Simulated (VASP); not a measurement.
**Sn: electric field gradients with PBE**

Crystal: Sn.

```
CELL_PARAMETERS angstrom
-2.94014 2.94014 1.59930
2.94014 -2.94014 1.59930
2.94014 2.94014 -1.59930
ATOMIC_POSITIONS crystal
Sn 0.75000 0.25000 0.50000
Sn 0.00000 0.00000 0.00000
```

- Program: VASP 6.6.1
- Task: electric field gradients
- Functional: PBE
- Potentials or basis: VASP PAW PBE potentials, release 64 (Sn_d)
- Cutoff: 520 eV
- k mesh: 12 × 12 × 12
- Occupations: fermi-dirac, width 0.05 eV
- Spin: no spin polarisation
- Dipole correction: no
- Further INCAR settings: ALGO = Normal; EDIFF = 1e-08; NBANDS = 21

| Quantity | Value |
| --- | --- |
| Pressure | 1.3 GPa |
| Band gap on the k mesh | zero (bands 14 and 15 overlap by 4.06 eV) |
| Largest electric field gradient by atom | Sn +38.1 V/Å² |

Stress tensor (GPa, compression positive):
```
1.32 0.00 0.00
0.00 1.32 0.00
0.00 0.00 1.23
```

Levels at points of the mesh, in eV from the Fermi level:
```
           k point  band 12  band 13  band 14  band 15  band 16  band 17
(0.00, 0.00, 0.00)    -3.70    -1.93    -1.93     3.00     6.12     6.12
(0.50, 0.00, 0.00)    -5.33    -2.32    -1.66    -1.10     2.27     2.81
(0.50, 0.50, 0.00)    -8.79     0.59     0.59     1.54     1.54     5.97
(0.50, 0.50, 0.50)    -7.50    -4.70    -4.70     5.01     5.01     9.19
```

Electric field gradients, principal values (V/Å²):
```
atom    least   middle  greatest (by size)
1 Sn  -19.047  -19.050              38.097
2 Sn  -19.047  -19.050              38.097
```

It took 2.7 min on 1 thread of Intel(R) Xeon(R) Platinum 8488C (Sapphire Rapids) (shared host), peak memory 0.3 GiB.

Caveat: without QUAD_EFG the Cq values of the log hold for a quadrupole moment of 1 mb, not for the nuclei; spin-orbit coupling is left out, which moves the levels of the heavy elements.
